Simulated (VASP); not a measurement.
# VN2 (C2) in VASP: single point with PBE

Aim: the single point of VN2 with PBE.

All numbers are computed with VASP 6.6.1; they aren't measurements. Logs are shortened: lines on timing, memory, paths and dates and some standing lists are left out, and cuts for length are marked.

### 1 The cell of the first run

Symmetry: C2, No. 5, monoclinic system. Conventional cell: a = 4.983 Å, b = 6.083 Å, c = 3.932 Å, α = 90.00°, β = 129.32°, γ = 90.00°. V (site symmetry 2) has 1 N at 1.40 Å within 1.9 Å. V (site symmetry 2) has 2 V at 2.13 Å and 8 N at 2.13 to 2.49 Å within 2.8 Å. N (site symmetry 2) has 4 V at 2.13 to 2.49 Å and 6 N at 2.13 Å within 2.8 Å. N (site symmetry 1) has 1 N at 1.40 Å within 1.9 Å. N (site symmetry 2) has 1 V at 1.40 Å within 1.9 Å.

### 2 Single point, PBE

The input, INCAR:

```
SYSTEM = VN2
  PREC = Accurate
  ENCUT = 520
  EDIFF = 1E-6
  ISMEAR = 0
  SIGMA = 0.1
  LREAL = .False.
  LASPH = .True.
  NELM = 100
  ALGO = Normal
  ISIF = 2
  LWAVE = .False.
  LCHARG = .False.
  GGA = PE
  NBANDS = 32
```

The input, KPOINTS:

```
regular mesh
0
Gamma
  12 12 12
  0 0 0
```

The input, POSCAR:

```
VN2
1.0
   -2.1507500000      2.1507500000      2.4913500000
    2.1507500000     -2.1507500000      2.4913500000
    2.1507500000      2.1507500000     -2.4913500000
V N
2 4
Direct
    0.1151000000      0.6151000000      0.7302000000
    0.7500000000      0.7500000000      0.0000000000
    0.2500000000      0.2500000000      0.0000000000
    0.6151000000      0.8849000000      0.5000000000
    0.8849000000      0.3849000000      0.2698000000
    0.3849000000      0.1151000000      0.5000000000
```

Potentials or basis: VASP PAW PBE potentials, release 64 (V_sv, N).

Started as:

```console
> cat potpaw_PBE.64/V_sv/POTCAR potpaw_PBE.64/N/POTCAR > POTCAR
> mpirun -np 1 vasp_std > vasp.out
```

OUTCAR:

```text
SYSTEM = VN2
   PREC = Accurate
   ENCUT = 520
   EDIFF = 1E-6
   ISMEAR = 0
   LREAL = .False.
   LASPH = .True.
   NELM = 100
   ISIF = 2
   GGA = PE

 ion  position               nearest neighbor table
   1  0.115  0.615  0.730-   5 1.40   3 2.13   2 2.13   3 2.13   2 2.13
   2  0.750  0.750  0.000-   5 2.13   1 2.13   4 2.13   6 2.13   4 2.13   6 2.13   1 2.13   5 2.13

   3  0.250  0.250  0.000-   1 2.13   1 2.13
   4  0.615  0.885  0.500-   6 1.40   2 2.13   2 2.13
   5  0.885  0.385  0.270-   1 1.40   2 2.13   2 2.13
   6  0.385  0.115  0.500-   4 1.40   2 2.13   2 2.13

  LATTYP: Found a body centered tetragonal cell.
 ALAT       =     4.3015000000
 C/A-ratio  =     1.1583633616

  Lattice vectors:

 A1 = (  -2.1507500000,   2.1507500000,   2.4913500000)
 A2 = (   2.1507500000,  -2.1507500000,   2.4913500000)
 A3 = (   2.1507500000,   2.1507500000,  -2.4913500000)

Analysis of symmetry for initial positions (statically):
=====================================================================
 Subroutine PRICEL returns:
 Original cell was already a primitive cell.

 Routine SETGRP: Setting up the symmetry group for a
 body centered tetragonal supercell.

 Subroutine GETGRP returns: Found  2 space group operations
 (whereof  1 operations were pure point group operations)
 out of a pool of 16 trial point group operations.

The static configuration has the point symmetry C_1 .
 The point group associated with its full space group is C_2 .

Analysis of symmetry for dynamics (positions and initial velocities):
=====================================================================
 Subroutine PRICEL returns:
 Original cell was already a primitive cell.

 Routine SETGRP: Setting up the symmetry group for a
 body centered tetragonal supercell.

 Subroutine GETGRP returns: Found  2 space group operations
 (whereof  1 operations were pure point group operations)
 out of a pool of 16 trial point group operations.

The dynamic configuration has the point symmetry C_1 .
 The point group associated with its full space group is C_2 .

 Subroutine INISYM returns: Found  2 space group operations
 (whereof  1 operations are pure point group operations),
 and found     1 'primitive' translations

----------------------------------------------------------------------------------------

                                     Primitive cell

  volume of cell :      46.0972

  direct lattice vectors                    reciprocal lattice vectors
    -2.150750000  2.150750000  2.491350000     0.000000000  0.232477043  0.200694403
     2.150750000 -2.150750000  2.491350000     0.232477043  0.000000000  0.200694403
     2.150750000  2.150750000 -2.491350000     0.232477043  0.232477043  0.000000000

  length of vectors
     3.931701406  3.931701406  3.931701406     0.307121830  0.307121830  0.328772187

  position of ions in fractional coordinates (direct lattice)
     0.115100000  0.615100000  0.730200000
     0.750000000  0.750000000  0.000000000
     0.250000000  0.250000000  0.000000000
     0.615100000  0.884900000  0.500000000
     0.884900000  0.384900000  0.269800000
     0.384900000  0.115100000  0.500000000

  ion indices of the primitive-cell ions
   primitive index   ion index
                 1           1
                 2           2
                 3           3
                 4           4
                 5           5
                 6           6

----------------------------------------------------------------------------------------

 KPOINTS: regular mesh

Automatic generation of k-mesh.
 Grid dimensions read from file:
 generate k-points for:   12   12   12

 Generating k-lattice:

  Cartesian coordinates                     Fractional coordinates (reciprocal lattice)
     0.000000000  0.019373087  0.016724534     0.083333333  0.000000000  0.000000000
     0.019373087  0.000000000  0.016724534     0.000000000  0.083333333  0.000000000
     0.019373087  0.019373087  0.000000000     0.000000000  0.000000000  0.083333333

  Length of vectors
     0.025593486  0.025593486  0.027397682

  Shift w.r.t. Gamma in fractional coordinates (k-lattice)
     0.000000000  0.000000000  0.000000000

 Subroutine IBZKPT returns following result:
 ===========================================

 Found    476 irreducible k-points:

 Following reciprocal coordinates:
            Coordinates               Weight
  0.000000  0.000000  0.000000      1.000000
  0.083333 -0.000000  0.000000      4.000000
 -0.000000  0.083333  0.000000      4.000000
  0.166667 -0.000000  0.000000      4.000000
 -0.000000  0.166667  0.000000      4.000000
  0.250000  0.000000  0.000000      4.000000
[... 16 lines left out ...]
  0.083333  0.250000 -0.333333      4.000000
  0.333333 -0.000000 -0.250000      4.000000
 [... further k-points ...]
   k-points           NKPTS =    476   k-points in BZ     NKDIM =    476   number of bands    NBANDS=     32
   number of dos      NEDOS =    301   number of ions     NIONS =      6
   total plane-waves  NPLWV =  27000
   dimension x,y,z NGX =    30 NGY =   30 NGZ =   30
   dimension x,y,z NGXF=    60 NGYF=   60 NGZF=   60
   ions per type =               2   4
   NGX,Y,Z   is equivalent  to a cutoff of  12.69, 12.69, 12.69 a.u.
   NGXF,Y,Z  is equivalent  to a cutoff of  25.37, 25.37, 25.37 a.u.
 SYSTEM =  VN2
   PREC   = accura    normal or accurate (medium, high low for compatibility)
   ISTART =      0    job   : 0-new  1-cont  2-samecut
   ICHARG =      2    charge: 1-file 2-atom 10-const
   ISPIN  =      1    spin polarized calculation?
   LNONCOLLINEAR =      F non collinear calculations
   LSORBIT =      F    spin-orbit coupling
   LASPH  =      T    aspherical Exc in radial PAW
   ENCUT  =  520.0 eV  38.22 Ry    6.18 a.u.   7.31  7.31  7.31*2*pi/ulx,y,z
   NELM   =    100;   NELMIN=  2; NELMDL= -5     # of ELM steps
   EDIFF  = 0.1E-05   stopping-criterion for ELM
   LREAL  =      F    real-space projection
   EDIFFG = 0.1E-04   stopping-criterion for IOM
   NSW    =      0    number of steps for IOM
   IBRION =     -1    ionic relax: 0-MD 1-quasi-New 2-CG
   NFREE  =      0    steps in history (QN), initial steepest desc. (CG)
   ISIF   =      2    stress and relaxation
   ISYM   =      2    0-nonsym 1-usesym 2-fastsym
   POTIM  = 0.5000    time-step for ionic-motion
   TEBEG  =    0.0;   TEEND  =   0.0 temperature during run
   PSTRESS=    0.0 pullay stress
   NELECT =      46.0000    total number of electrons
   NUPDOWN=      -1.0000    fix difference up-down
   EMIN   =  10.00;   EMAX   =-10.00  energy-range for DOS
   EFERMI =   0.00;   METHOD = LEGACY
   ISMEAR =     0;   SIGMA  =   0.10  broadening in eV -4-tet -1-fermi 0-gaus
   EFERMI_NEDOS =   21; number of points for ismear=-14 and -15
   IALGO  =     38    algorithm
   IMIX   =      4    mixing-type and parameters
     AMIX     =   0.40;   BMIX     =  1.00
     AMIX_MAG =   1.60;   BMIX_MAG =  1.00
  volume/ion in A,a.u.               =       7.68        51.85
  Fermi-wavevector in a.u.,A,eV,Ry     =   1.635947  3.091492 36.413581  2.676323
  Thomas-Fermi vector in A             =   2.727335
   LORBIT       =      0    0 simple, 1 ext, 2 COOP (PROOUT), +10 PAW based schemes
   GGA     = PE    functional components
   LHFCALC =     F    Hartree Fock is set to
   AEXX    =    0.0000 exact exchange contribution
   IVDW    =     0    specifies the selected vdW correction
   LEPSILON=     F    determine dielectric tensor
   LRPA    =     F    only Hartree local field effects (RPA)
 non-spin polarized calculation
 Gauss-broadening in eV      SIGMA  =   0.10
  energy-cutoff  :      520.00
  volume of cell :       46.10
 maximum number of plane-waves:      1268
 NGX is ok and might be reduce to    30
   NGX = 15   NGY = 15   NGZ = 15

 number of electron      46.0000009 magnetization

 Free energy of the ion-electron system (eV)
  ---------------------------------------------------
  ext. energy  EPLUGINS =         0.00000000
  ---------------------------------------------------
  free energy    TOTEN  =       -40.67409974 eV

  energy without entropy =      -40.65743763  energy(sigma->0) =      -40.66576869

 E-fermi :  10.6614     XC(G=0): -13.5990

 val. band max:       10.6613590323   @ k =  -0.3333   0.3333  -0.4167
 cond. band min:      10.6643789098   @ k =   0.3333  -0.4167   0.0833
 fundamental gap:      0.0030198775
 Fermi energy:        10.6613914187

 k-point     1 :       0.0000    0.0000    0.0000
  band No.  band energies     occupation
      1     -53.9373      2.00000
      2     -53.1091      2.00000
      3     -28.5290      2.00000
      4     -28.3223      2.00000
      5     -27.8435      2.00000
      6     -27.7702      2.00000
[... 24 lines left out ...]
     31      15.2503      0.00000
     32      16.0435      0.00000

 k-point     2 :       0.0833   -0.0000    0.0000
  band No.  band energies     occupation
      1     -53.9296      2.00000
      2     -53.1175      2.00000
      3     -28.5516      2.00000
      4     -28.2875      2.00000
      5     -27.8424      2.00000
      6     -27.7558      2.00000
[... 24 lines left out ...]
     31      15.3543      0.00000
     32      16.0272      0.00000

 k-point     3 :      -0.0000    0.0833    0.0000
  band No.  band energies     occupation
      1     -53.9365      2.00000
      2     -53.1096      2.00000
      3     -28.5298      2.00000
      4     -28.3219      2.00000
      5     -27.8456      2.00000
      6     -27.7729      2.00000
[... 24 lines left out ...]
     31      15.2544      0.00000
     32      15.9189      0.00000

 k-point     4 :       0.1667   -0.0000    0.0000
  band No.  band energies     occupation
      1     -53.9080      2.00000
      2     -53.1417      2.00000
      3     -28.5916      2.00000
      4     -28.2206      2.00000
      5     -27.8392      2.00000
      6     -27.7056      2.00000
[... 654 lines left out ...]
     31      15.3447      0.00000
     32      15.6881      0.00000

 k-point    23 :       0.0833    0.2500   -0.3333
  band No.  band energies     occupation
      1     -53.9233      2.00000
      2     -53.1231      2.00000
      3     -28.5656      2.00000
      4     -28.2788      2.00000
      5     -27.8667      2.00000
      6     -27.7745      2.00000
[... 24 lines left out ...]
     31      15.4234      0.00000
     32      15.6990      0.00000

 k-point    24 :       0.3333   -0.0000   -0.2500
  band No.  band energies     occupation
      1     -53.8428      2.00000
      2     -53.2137      2.00000
      3     -28.6405      2.00000
      4     -28.1475      2.00000
      5     -27.8241      2.00000
      6     -27.4451      2.00000
[... 24 lines left out ...]
     31      15.7065      0.00000
     32      16.1559      0.00000

 [... further k-points ...]
[... 5 lines left out ...]
  --------------------------------------------------------------------------------------
  -------------------------------------------------------------------------------------
  Total       26.2930818     26.2930818      7.8480452     15.2551006      8.4651995     -8.4651981
  in kB      913.8553883    913.8553883    272.7705507    530.2138398    294.2206709   -294.2206239
  external PRESSURE =     700.1604425 kB  Pullay stress =       0.0000000 kB

 VOLUME and BASIS-vectors are now :
 -----------------------------------------------------------------------------
  energy-cutoff  :      520.00
  volume of cell :       46.10
      direct lattice vectors                 reciprocal lattice vectors
    -2.150750000  2.150750000  2.491350000     0.000000000  0.232477043  0.200694403
     2.150750000 -2.150750000  2.491350000     0.232477043  0.000000000  0.200694403
     2.150750000  2.150750000 -2.491350000     0.232477043  0.232477043  0.000000000

 POSITION                                       TOTAL-FORCE (eV/Angst)
 -----------------------------------------------------------------------------------
      2.64585      0.49510      0.00000        13.621028     13.621028     -0.000000
      0.00000      0.00000      3.73703         0.862453      0.862453      0.000000
      0.00000      0.00000      1.24568        -1.926529     -1.926529      0.000000
      1.65565      0.49510      2.49135         2.507020     -1.226493      0.082134
     -0.49510      1.65565      2.49135       -13.837479    -13.837479     -0.000000
      0.49510      1.65565      0.00000        -1.226493      2.507020     -0.082134
 -----------------------------------------------------------------------------------
    total drift:                                0.000285      0.000284      0.000002

  FREE ENERGIE OF THE ION-ELECTRON SYSTEM (eV)
  ---------------------------------------------------
  free  energy   TOTEN  =       -40.6740997432 eV

  energy  without entropy=      -40.6574376288  energy(sigma->0) =      -40.66576869
```

Wall time 6.4 min (1 thread of Intel Xeon 6975P-C (Granite Rapids), shared host); peak memory 0.59 GiB.

What came out:

```yaml
Free_energy: -40.6741 eV
Pressure: 70.0 GPa
Largest_force: 19.569 eV/Å
Band_gap_on_the_k_mesh: zero (bands 23 and 24 overlap by 0.98 eV)
```

Forces in eV/Å, atoms in the order of the input:
```
V    13.621  13.621   0.000
V     0.862   0.862   0.000
N    -1.927  -1.927   0.000
N     2.507  -1.226   0.082
N   -13.837 -13.837   0.000
N    -1.226   2.507  -0.082
```

Caveat: atoms lie so close that the PAW spheres overlap strongly, which falsifies energies and pressures; the stress differs along the axes, from 27 to 91 GPa; the run has no spin polarisation; forces of over 1 eV/Å act on the atoms, so gaps and moduli don't describe the material at rest.
